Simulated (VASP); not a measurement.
**Li: single point with revPBE**

Crystal: Li.

```
Li
1.0
     2.77619    0.00000    0.00000
     0.00000    2.77619    0.00000
     0.00000    0.00000    2.77619
Li
1
Direct
  0.00000 0.00000 0.00000
```

This isn't the form of Li at room conditions, which is bcc.

| Quantity | Value |
| --- | --- |
| Program | VASP 6.6.1 |
| Task | single point |
| Functional | revPBE |
| Potentials or basis | VASP PAW PBE potentials, release 64 (Li_sv) |
| Cutoff | 750 eV |
| k mesh | 11 × 11 × 11 |
| Occupations | fermi-dirac, width 0.1 eV |
| Spin | no spin polarisation |
| Dipole correction | no |
| Further INCAR settings | ALGO = Normal; EDIFF = 1e-06; NBANDS = 8 |

- Pressure: -0.1 GPa
- Band gap on the k mesh: zero (an odd number of electrons rules out a gap without spin polarisation)

Levels at points of the mesh, in eV from the Fermi level:
```
           k point  band 1  band 2  band 3  band 4  band 5  band 6  band 7
(0.00, 0.00, 0.00)  -46.98   -3.43   11.72   11.72   11.72   13.91   13.91
```

Run time: 7.2 s on 1 thread of Intel(R) Xeon(R) Platinum 8375C CPU @ 2.90GHz (Ice Lake) (shared host), peak memory 0.15 GiB.

Caveat: the PAW data sets were made with another functional, which shifts forces and pressure a little.
